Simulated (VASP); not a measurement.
Set up this calculation in VASP 6.6.1, as the native input.

* Task: G0W0 quasiparticle levels
* Functional: r2SCAN
* Potentials or basis: VASP PAW PBE potentials, release 64 (Al_GW, N_GW)
* Cutoff: 500 eV
* k mesh: 6 × 6 × 2
* Occupations: gaussian, width 0.01 eV
* Spin: no spin polarisation
* Dipole correction: no
* GW scheme: G0W0
* GW iterations: 1
* Cutoff of the response function: 60
* Frequency points: 48
* Empty bands: 44
* Further INCAR settings: ALGO = EVGW0; EDIFF = 1e-08; NBANDS = 52

The system is AlN.

```xyz
4
Lattice="2.8329 0.0000 0.0000 -1.4164 2.4533 0.0000 0.0000 0.0000 4.8410" Properties=species:S:1:pos:R:3 pbc="T T T"
Al    0.0000    0.0000    0.0000
Al    0.0000    0.0000    2.4205
N     0.0000    1.6355    1.2103
N     1.4164    0.8178    3.6308
```

These files were run (other wordings do the same):

POSCAR

```
AlN
1.0
    2.8328531145      0.0000000000      0.0000000000
   -1.4164265572      2.4533227623      0.0000000000
    0.0000000000      0.0000000000      4.8410108402
Al N
2 2
Direct
    0.0000000000      0.0000000000      0.0000000000
    0.0000000000      0.0000000000      0.5000000000
    0.3333333333      0.6666666667      0.2500000000
    0.6666666667      0.3333333333      0.7500000000
```

INCAR.step1

```
SYSTEM = AlN
  ALGO = Normal
  EDIFF = 1E-8
  ENCUT = 500
  ISMEAR = 0
  LASPH = .TRUE.
  LCHARG = .FALSE.
  LMIXTAU = .TRUE.
  LREAL = .FALSE.
  LWAVE = .TRUE.
  METAGGA = R2SCAN
  NELM = 60
  PREC = Accurate
  SIGMA = 0.01
```

INCAR.step2

```
SYSTEM = AlN
  ALGO = Exact
  EDIFF = 1E-8
  ENCUT = 500
  ISMEAR = 0
  ISTART = 1
  LASPH = .TRUE.
  LCHARG = .FALSE.
  LMIXTAU = .TRUE.
  LOPTICS = .TRUE.
  LREAL = .FALSE.
  LWAVE = .TRUE.
  METAGGA = R2SCAN
  NBANDS = 52
  NELM = 1
  PREC = Accurate
  SIGMA = 0.01
```

INCAR.step3

```
SYSTEM = AlN
  ALGO = EVGW0
  EDIFF = 1E-8
  ENCUT = 500
  ENCUTGW = 60.0
  ISMEAR = 0
  ISTART = 1
  LASPH = .TRUE.
  LCHARG = .FALSE.
  LMIXTAU = .TRUE.
  LREAL = .FALSE.
  LWAVE = .FALSE.
  METAGGA = R2SCAN
  NBANDS = 52
  NBANDSGW = 16
  NELMGW = 1
  NOMEGA = 48
  PREC = Accurate
  PRECFOCK = Fast
  SIGMA = 0.01
```

KPOINTS

```
k-points
0
G
  6 6 2
  0 0 0
```

Potentials or basis: VASP PAW PBE potentials, release 64 (Al_GW, N_GW).

Command:

```sh
$ cat potpaw_PBE.64/Al_GW/POTCAR potpaw_PBE.64/N_GW/POTCAR > POTCAR
$ cp INCAR.step1 INCAR
$ mpirun -np 1 vasp_std > vasp.out
$ cp INCAR.step2 INCAR
$ mpirun -np 1 vasp_std > vasp.out
$ cp INCAR.step3 INCAR
$ mpirun -np 1 vasp_std > vasp.out
```

It gave:

The band gap on the k mesh, mean-field level is 5.93 eV, direct and the quasiparticle gap is 6.65 eV. The least direct quasiparticle gap is 6.86 eV.

Caveat: the k points lie up to 0.65 Å⁻¹ apart; bands, screening cutoff and mesh are small and nothing is extrapolated, so the quasiparticle values aren't converged.

Run time: 3.1 min on 1 thread of Intel(R) Xeon(R) 6975P-C (Granite Rapids), with other jobs on the host, peak memory 0.37 GiB.
